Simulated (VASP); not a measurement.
# PrH2Ir (P6/mmm) in VASP: single point with PBE

Aim: the single point of PrH2Ir with PBE.

Everything below comes from runs of VASP 6.6.1. Logs are shortened: lines on timing, memory, paths and dates and some standing lists are left out, and cuts for length are marked.

**1. The cell of the first run**

It takes space group P6/mmm (No. 191, hexagonal). Conventional cell: a = 3.794 Å, b = 3.794 Å, c = 5.690 Å, α = 90.00°, β = 90.00°, γ = 120.00°. Within 2.9 Å of Pr (site symmetry 6/mmm) lie 6 H at 2.19 Å and 2 Ir at 2.84 Å. H (site symmetry -6m2) has 3 H at 2.19 Å and 3 Pr at 2.19 Å within 2.9 Å. Within 3.8 Å of Ir (site symmetry 6/mmm) lie 2 Pr at 2.84 Å and 12 H at 3.59 Å and 6 Ir at 3.79 Å.

The cell was generated, and may not be a known phase.

**2. Single point, PBE**

INCAR

```
SYSTEM = PrH2Ir
PREC = Accurate
ENCUT = 690
EDIFF = 1E-6
ISMEAR = 0
SIGMA = 0.1
LREAL = .False.
LASPH = .True.
NELM = 300
ALGO = All
ISIF = 2
LWAVE = .False.
LCHARG = .True.
GGA = PE
LVHAR = .True.
NBANDS = 20
GGA_COMPAT = .False.
LMAXMIX = 6
ISEARCH = 1
KPAR = 4
```

KPOINTS

```
Automatic mesh
0
Gamma
  6 6 4
  0 0 0
```

POSCAR

```
PrH2Ir
1.0
    3.7940111530      0.0000000000      0.0000000000
   -1.8970055765      3.2857100407      0.0000000000
    0.0000000000      0.0000000000      5.6895941080
Pr H Ir
1 2 1
Direct
    0.0000000000      0.0000000000      0.5000000000
    0.3333333333      0.6666666667      0.5000000000
    0.6666666667      0.3333333333      0.5000000000
    0.0000000000      0.0000000000      0.0000000000
```

Potentials or basis: VASP PAW PBE potentials, release 64 (Pr, H, Ir).

Run with:

```console
> cat potpaw_PBE.64/Pr/POTCAR potpaw_PBE.64/H/POTCAR potpaw_PBE.64/Ir/POTCAR > POTCAR
> mpirun -np 4 vasp_std > vasp.out
```

OUTCAR:

```text
SYSTEM = PrH2Ir
   PREC = Accurate
   ENCUT = 690
   EDIFF = 1E-6
   ISMEAR = 0
   LREAL = .False.
   LASPH = .True.
   NELM = 300
   ISIF = 2
   GGA = PE

 ion  position               nearest neighbor table
   1  0.000  0.000  0.500-   2 2.19   3 2.19   2 2.19   3 2.19   3 2.19   2 2.19   4 2.84   4 2.84

   2  0.333  0.667  0.500-   1 2.19   1 2.19   1 2.19
   3  0.667  0.333  0.500-   1 2.19   1 2.19   1 2.19
   4  0.000  0.000  0.000-   1 2.84   1 2.84

  LATTYP: Found a hexagonal cell.
 ALAT       =     3.7940111530
 C/A-ratio  =     1.4996250350

  Lattice vectors:

 A1 = (   3.7940111530,   0.0000000000,   0.0000000000)
 A2 = (  -1.8970055765,   3.2857100407,   0.0000000000)
 A3 = (   0.0000000000,   0.0000000000,   5.6895941080)

Analysis of symmetry for initial positions (statically):
=====================================================================
 Subroutine PRICEL returns:
 Original cell was already a primitive cell.

 Routine SETGRP: Setting up the symmetry group for a
 hexagonal supercell.

 Subroutine GETGRP returns: Found 24 space group operations
 (whereof 24 operations were pure point group operations)
 out of a pool of 24 trial point group operations.

The static configuration has the point symmetry D_6h.

Analysis of symmetry for dynamics (positions and initial velocities):
=====================================================================
 Subroutine PRICEL returns:
 Original cell was already a primitive cell.

 Routine SETGRP: Setting up the symmetry group for a
 hexagonal supercell.

 Subroutine GETGRP returns: Found 24 space group operations
 (whereof 24 operations were pure point group operations)
 out of a pool of 24 trial point group operations.

The dynamic configuration has the point symmetry D_6h.

 Subroutine INISYM returns: Found 24 space group operations
 (whereof 24 operations are pure point group operations),
 and found     1 'primitive' translations

----------------------------------------------------------------------------------------

                                     Primitive cell

  volume of cell :      70.9266

  direct lattice vectors                    reciprocal lattice vectors
     3.794011153  0.000000000  0.000000000     0.263573290  0.152174110  0.000000000
    -1.897005577  3.285710041  0.000000000     0.000000000  0.304348219  0.000000000
     0.000000000  0.000000000  5.689594108     0.000000000  0.000000000  0.175759462

  length of vectors
     3.794011153  3.794011153  5.689594108     0.304348219  0.304348219  0.175759462

  position of ions in fractional coordinates (direct lattice)
     0.000000000  0.000000000  0.500000000
     0.333333333  0.666666667  0.500000000
     0.666666667  0.333333333  0.500000000
     0.000000000  0.000000000  0.000000000

  ion indices of the primitive-cell ions
   primitive index   ion index
                 1           1
                 2           2
                 3           3
                 4           4

----------------------------------------------------------------------------------------

 KPOINTS: Automatic mesh

Automatic generation of k-mesh.
 Grid dimensions read from file:
 generate k-points for:    6    6    4

 Generating k-lattice:

  Cartesian coordinates                     Fractional coordinates (reciprocal lattice)
     0.043928882  0.025362352  0.000000000     0.166666667  0.000000000  0.000000000
     0.000000000  0.050724703  0.000000000     0.000000000  0.166666667  0.000000000
     0.000000000  0.000000000  0.043939866     0.000000000  0.000000000  0.250000000

  Length of vectors
     0.050724703  0.050724703  0.043939866

  Shift w.r.t. Gamma in fractional coordinates (k-lattice)
     0.000000000  0.000000000  0.000000000

 Subroutine IBZKPT returns following result:
 ===========================================

 Found     21 irreducible k-points:

 Following reciprocal coordinates:
            Coordinates               Weight
  0.000000  0.000000  0.000000      1.000000
  0.166667  0.000000  0.000000      6.000000
  0.333333 -0.000000  0.000000      6.000000
  0.500000  0.000000  0.000000      3.000000
  0.166667  0.166667  0.000000      6.000000
  0.333333  0.166667  0.000000     12.000000
[... 13 lines left out ...]
  0.333333  0.166667  0.500000     12.000000
  0.333333  0.333333  0.500000      2.000000
   k-points           NKPTS =     21   k-points in BZ     NKDIM =     21   number of bands    NBANDS=     20
   number of dos      NEDOS =    301   number of ions     NIONS =      4
   total plane-waves  NPLWV =  64800
   dimension x,y,z NGX =    36 NGY =   36 NGZ =   50
   dimension x,y,z NGXF=    72 NGYF=   72 NGZF=  100
   ions per type =               1   2   1
   NGX,Y,Z   is equivalent  to a cutoff of  15.77, 15.77, 14.61 a.u.
   NGXF,Y,Z  is equivalent  to a cutoff of  31.55, 31.55, 29.22 a.u.
 SYSTEM =  PrH2Ir
   PREC   = accura    normal or accurate (medium, high low for compatibility)
   ISTART =      0    job   : 0-new  1-cont  2-samecut
   ICHARG =      2    charge: 1-file 2-atom 10-const
   ISPIN  =      1    spin polarized calculation?
   LNONCOLLINEAR =      F non collinear calculations
   LSORBIT =      F    spin-orbit coupling
   LASPH  =      T    aspherical Exc in radial PAW
   ENCUT  =  690.0 eV  50.71 Ry    7.12 a.u.   8.13  8.13 12.19*2*pi/ulx,y,z
   NELM   =    300;   NELMIN=  2; NELMDL= -5     # of ELM steps
   EDIFF  = 0.1E-05   stopping-criterion for ELM
   LREAL  =      F    real-space projection
   EDIFFG = 0.1E-04   stopping-criterion for IOM
   NSW    =      0    number of steps for IOM
   IBRION =     -1    ionic relax: 0-MD 1-quasi-New 2-CG
   NFREE  =      0    steps in history (QN), initial steepest desc. (CG)
   ISIF   =      2    stress and relaxation
   ISYM   =      2    0-nonsym 1-usesym 2-fastsym
   POTIM  = 0.5000    time-step for ionic-motion
   TEBEG  =    0.0;   TEEND  =   0.0 temperature during run
   PSTRESS=    0.0 pullay stress
   NELECT =      24.0000    total number of electrons
   NUPDOWN=      -1.0000    fix difference up-down
   EMIN   =  10.00;   EMAX   =-10.00  energy-range for DOS
   EFERMI =   0.00;   METHOD = LEGACY
   ISMEAR =     0;   SIGMA  =   0.10  broadening in eV -4-tet -1-fermi 0-gaus
   EFERMI_NEDOS =   21; number of points for ismear=-14 and -15
   IALGO  =     58    algorithm
   IMIX   =      4    mixing-type and parameters
     AMIX     =   0.40;   BMIX     =  1.00
     AMIX_MAG =   1.60;   BMIX_MAG =  1.00
  volume/ion in A,a.u.               =      17.73       119.66
  Fermi-wavevector in a.u.,A,eV,Ry     =   1.140798  2.155796 17.706905  1.301421
  Thomas-Fermi vector in A             =   2.277500
   LORBIT       =      0    0 simple, 1 ext, 2 COOP (PROOUT), +10 PAW based schemes
   GGA     = PE    functional components
   LHFCALC =     F    Hartree Fock is set to
   AEXX    =    0.0000 exact exchange contribution
   IVDW    =     0    specifies the selected vdW correction
   LEPSILON=     F    determine dielectric tensor
   LRPA    =     F    only Hartree local field effects (RPA)
 non-spin polarized calculation
 Gauss-broadening in eV      SIGMA  =   0.10
  energy-cutoff  :      690.00
  volume of cell :       70.93
 maximum number of plane-waves:      2971
 NGX is ok and might be reduce to    36

 number of electron      24.0000000 magnetization

 Free energy of the ion-electron system (eV)
  ---------------------------------------------------
  ext. energy  EPLUGINS =         0.00000000
  ---------------------------------------------------
  free energy    TOTEN  =       -19.00278031 eV

  energy without entropy =      -18.91041377  energy(sigma->0) =      -18.95659704

 E-fermi :   3.0297     XC(G=0):  -9.7386

 val. band max:        3.0272552240   @ k =   0.5000   0.0000   0.2500
 cond. band min:       3.0259545767   @ k =   0.5000   0.0000   0.0000
 fundamental gap:     -0.0013006473
 Fermi energy:         3.0296763672

 k-point     1 :       0.0000    0.0000    0.0000
  band No.  band energies     occupation
      1     -32.4322      2.00000
      2     -14.4992      2.00000
      3     -13.9801      2.00000
      4     -13.9801      2.00000
      5      -2.8606      2.00000
      6      -0.4412      2.00000
[... 12 lines left out ...]
     19       5.2867      0.00000
     20       5.2867      0.00000

 k-point     2 :       0.1667    0.0000    0.0000
  band No.  band energies     occupation
      1     -32.4113      2.00000
      2     -14.4735      2.00000
      3     -14.2436      2.00000
      4     -14.0250      2.00000
      5      -2.1708      2.00000
      6      -0.1798      2.00000
[... 12 lines left out ...]
     19       3.9208      0.00000
     20       5.9874      0.00000

 k-point     3 :       0.3333   -0.0000    0.0000
  band No.  band energies     occupation
      1     -32.3693      2.00000
      2     -14.7202      2.00000
      3     -14.4214      2.00000
      4     -14.1131      2.00000
      5      -1.0892      2.00000
      6       0.2106      2.00000
[... 12 lines left out ...]
     19       3.6196      0.00000
     20       6.1772      0.00000

 k-point     4 :       0.5000    0.0000    0.0000
  band No.  band energies     occupation
      1     -32.3480      2.00000
      2     -14.9387      2.00000
      3     -14.3950      2.00000
      4     -14.1562      2.00000
      5      -1.1028      2.00000
      6       0.3656      2.00000
[... 360 lines left out ...]
 k-point    20 :       0.3333    0.1667    0.5000
  band No.  band energies     occupation
      1     -32.3427      2.00000
      2     -14.8211      2.00000
      3     -14.5197      2.00000
      4     -14.3054      2.00000
      5      -0.4418      2.00000
      6       0.6901      2.00000
[... 12 lines left out ...]
     19       3.7110      0.00000
     20       4.8168      0.00000

 k-point    21 :       0.3333    0.3333    0.5000
  band No.  band energies     occupation
      1     -32.3321      2.00000
      2     -14.6405      2.00000
      3     -14.6405      2.00000
      4     -14.5061      2.00000
      5       0.3660      2.00000
      6       0.3660      2.00000
[... 12 lines left out ...]
     19       4.5503      0.00000
     20       4.5897      0.00000

------------------------ aborting loop because EDIFF is reached ----------------------------------------

  FORCE on cell =-STRESS in cart. coord.  units (eV):
  Direction    XX          YY          ZZ          XY          YZ          ZX
  --------------------------------------------------------------------------------------
  -------------------------------------------------------------------------------------
  Total       -2.5604742     -2.5604742     -7.6087953      0.0000000      0.0000000      0.0000000
  in kB      -57.8391456    -57.8391456   -171.8768398      0.0000000      0.0000000      0.0000000
  external PRESSURE =     -95.8517103 kB  Pullay stress =       0.0000000 kB

 VOLUME and BASIS-vectors are now :
 -----------------------------------------------------------------------------
  energy-cutoff  :      690.00
  volume of cell :       70.93
      direct lattice vectors                 reciprocal lattice vectors
     3.794011153  0.000000000  0.000000000     0.263573290  0.152174110  0.000000000
    -1.897005577  3.285710041  0.000000000     0.000000000  0.304348219  0.000000000
     0.000000000  0.000000000  5.689594108     0.000000000  0.000000000  0.175759462

 POSITION                                       TOTAL-FORCE (eV/Angst)
 -----------------------------------------------------------------------------------
      0.00000      0.00000      2.84480         0.000000      0.000000      0.000000
     -0.00000      2.19047      2.84480        -0.000000      0.000000      0.000000
      1.89701      1.09524      2.84480         0.000000     -0.000000     -0.000000
      0.00000      0.00000      0.00000         0.000000      0.000000      0.000000
 -----------------------------------------------------------------------------------
    total drift:                                0.000000     -0.000000      0.000000

  FREE ENERGIE OF THE ION-ELECTRON SYSTEM (eV)
  ---------------------------------------------------
  free  energy   TOTEN  =       -19.0027803080 eV

  energy  without entropy=      -18.9104224034  energy(sigma->0) =      -18.95660136
```

It took 2.7 min on 4 MPI ranks of Intel Xeon Platinum 8559C (Emerald Rapids), shared host; peak memory 0.31 GiB.

What came out:

* Free energy: -19.0028 eV
* Pressure: -9.6 GPa
* Band gap on the k mesh: zero (bands 12 and 13 overlap by 0.04 eV)

Caveat: the stress differs along the axes, from -17 to -6 GPa; spin-orbit coupling is left out, which moves the levels of the heavy elements; semilocal functionals describe open f shells poorly, which spoils levels, moments and volumes. Spin polarisation is off, so any magnetic state and its effect on volume and gap are missing.
